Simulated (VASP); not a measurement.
Wanted: the native input for a VASP 6.6.1 run.

| Property | Result |
| --- | --- |
| Task | relaxation of cell and atoms |
| Functional | PBE |
| Potentials or basis | VASP PAW PBE potentials, release 64 (Si, Bi_d, Te) |
| Cutoff | 500 eV |
| k mesh | 3 × 3 × 2 |
| Occupations | gaussian, width 0.2 eV |
| Spin | no spin polarisation |
| Dipole correction | no |
| Further INCAR settings | ALGO = Normal; EDIFF = 1e-07; IBRION = 2; EDIFFG = -0.08; NSW = 36; ISIF = 3 |

The structure of Si2BiTe5 lies in POSCAR:

```
Si2BiTe5
1.0
    5.2788429900      0.0000000000      0.0000000000
    0.0000000000      5.2788429900      0.0000000000
    0.0000000000      0.0000000000      9.6219293600
Si Bi Te
2 1 5
Direct
    0.0000000000      0.0000000000      0.5000000000
    0.5000000000      0.5000000000      0.5000000000
    0.0000000000      0.0000000000      0.0000000000
    0.0000000000      0.5000000000      0.5000000000
    0.5000000000      0.0000000000      0.5000000000
    0.5000000000      0.5000000000      0.0000000000
    0.0000000000      0.0000000000      0.3087458100
    0.0000000000      0.0000000000      0.6912541900
```

The cell was generated, and may not be a known phase.

These files were run (other wordings do the same):

INCAR

```
SYSTEM = Si2BiTe5
PREC = Accurate
ENCUT = 500
EDIFF = 1E-7
ISMEAR = 0
SIGMA = 0.2
LREAL = .FALSE.
LASPH = .TRUE.
NELM = 120
ALGO = Normal
ISIF = 3
LWAVE = .FALSE.
LCHARG = .FALSE.
GGA = PE
IBRION = 2
NSW = 36
EDIFFG = -0.08
GGA_COMPAT = .FALSE.
NELMIN = 4
```

KPOINTS

```
Automatic mesh
0
G
  3 3 2
  0 0 0
```

Potentials or basis: VASP PAW PBE potentials, release 64 (Si, Bi_d, Te).

Run with:

```console
$ cat potpaw_PBE.64/Si/POTCAR potpaw_PBE.64/Bi_d/POTCAR potpaw_PBE.64/Te/POTCAR > POTCAR
$ mpirun -np 1 vasp_std > vasp.out
```

Results of the run:

```json
{
  "Relaxed volume": "39.97 Å³/atom",
  "Relaxed cell": "a = 5.355 Å, b = 5.355 Å, c = 11.152 Å, α = 90.00°, β = 90.00°, γ = 90.00°",
  "Space group after relaxing (to 0.1 Å)": "P4/mmm (No. 123)",
  "Energy gained by relaxing": "1613.5 meV/atom",
  "Ionic steps": "14",
  "Pressure after relaxing": "0.1 GPa",
  "Largest force after relaxing": "0.010 eV/Å",
  "Band gap on the k mesh": "zero (an odd number of electrons rules out a gap without spin polarisation)"
}
```

Caveat: the k points lie up to 0.39 Å⁻¹ apart in the final cell, too coarse for converged energies and pressures of a metal; the volume moved by over 15 % at a fixed basis, so the end points are rough; spin-orbit coupling is left out, which moves the levels of the heavy elements; an odd number of electrons without spin polarisation forces a metal; a magnetic or distorted state may lie lower.

Run time: 13 min on 1 thread of Intel Xeon 8259CL, with other jobs on the host, peak memory 0.37 GiB.
